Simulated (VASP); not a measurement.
Wanted: the native input for a VASP 6.6.1 run.

* Task: single point
* Functional: r2SCAN
* Potentials or basis: VASP PAW PBE potentials, release 64 (Sr_sv, P, Fe, O)
* Cutoff: 520 eV
* k mesh: 5 × 5 × 5
* Occupations: fermi-dirac, width 0.0153 eV
* Spin: no spin polarisation
* Dipole correction: no
* Further INCAR settings: ALGO = Normal; EDIFF = 1e-06

The system is Sr2FePO6.

```
CELL_PARAMETERS angstrom
0.00000 5.33786 0.00000
5.33786 0.00000 0.00000
2.66893 2.66893 -3.88265
ATOMIC_POSITIONS crystal
Sr 0.25800 0.75800 0.48400
Sr 0.75800 0.25800 0.48400
P 0.00100 0.00100 0.99800
Fe 0.49600 0.49600 0.00800
O 0.76700 0.76700 0.46600
O 0.23200 0.23200 0.53600
O 0.26300 0.26300 0.95600
O 0.26300 0.78100 0.95600
O 0.78100 0.78100 0.95600
O 0.78100 0.26300 0.95600
```

One way to write it, as run:

POSCAR

```
Sr2FePO6
1.0
    0.0000000000      5.3378630100      0.0000000000
    5.3378630100      0.0000000000      0.0000000000
    2.6689315000      2.6689315000     -3.8826536700
Sr P Fe O
2 1 1 6
Direct
    0.2580000000      0.7580000000      0.4840000000
    0.7580000000      0.2580000000      0.4840000000
    0.0010000000      0.0010000000      0.9980000000
    0.4960000000      0.4960000000      0.0080000000
    0.7670000000      0.7670000000      0.4660000000
    0.2320000000      0.2320000000      0.5360000000
    0.2630000000      0.2630000000      0.9560000000
    0.2630000000      0.7810000000      0.9560000000
    0.7810000000      0.7810000000      0.9560000000
    0.7810000000      0.2630000000      0.9560000000
```

INCAR.step1

```
PREC = Accurate
ENCUT = 520
ISMEAR = -5
SIGMA = 0.0153
LREAL = F
LASPH = T
NELM = 100
LMAXMIX = 4
GGA = PE
ALGO = Normal
EDIFF = 1E-4
LWAVE = T
LCHARG = F
```

INCAR.step2

```
PREC = Accurate
ENCUT = 520
EDIFF = 1E-6
ISMEAR = -1
SIGMA = 0.0153
LREAL = F
LASPH = T
NELM = 100
ALGO = Normal
ISIF = 2
LWAVE = F
LCHARG = F
LMAXMIX = 4
METAGGA = R2SCAN
LMIXTAU = T
LORBIT = 11
ISTART = 1
```

KPOINTS

```
Automatic mesh
0
Gamma
  5 5 5
```

Potentials or basis: VASP PAW PBE potentials, release 64 (Sr_sv, P, Fe, O).

The run is started by

```sh
$ cat potpaw_PBE.64/Sr_sv/POTCAR potpaw_PBE.64/P/POTCAR potpaw_PBE.64/Fe/POTCAR potpaw_PBE.64/O/POTCAR > POTCAR
$ cp INCAR.step1 INCAR
$ mpirun -np 1 vasp_std > vasp.out
$ cp INCAR.step2 INCAR
$ mpirun -np 1 vasp_std > vasp.out
```

It gave:

* Pressure: -13.4 GPa
* Largest force: 2.759 eV/Å
* Band gap on the k mesh: zero (an odd number of electrons rules out a gap without spin polarisation)
* Valence electrons inside the program's atomic spheres: Sr 8.11; P 1.97; Fe 6.95; O 5.05, 5.08, 5.06 (each value once)

Caveat: the cell stands under tension; the PAW data sets were made with another functional, which shifts forces and pressure a little; an odd number of electrons without spin polarisation forces a metal; a magnetic or distorted state may lie lower; the run has no spin polarisation; semilocal functionals often make such compounds metallic where correlation or magnetic order opens a gap, which also shifts bond lengths; tetrahedron occupations give inexact forces and stress in metals.

It took 5.4 min on 1 thread of Intel(R) Xeon(R) Platinum 8259CL CPU @ 2.50GHz (Skylake/Cascade Lake), on a shared host, peak memory 0.31 GiB.
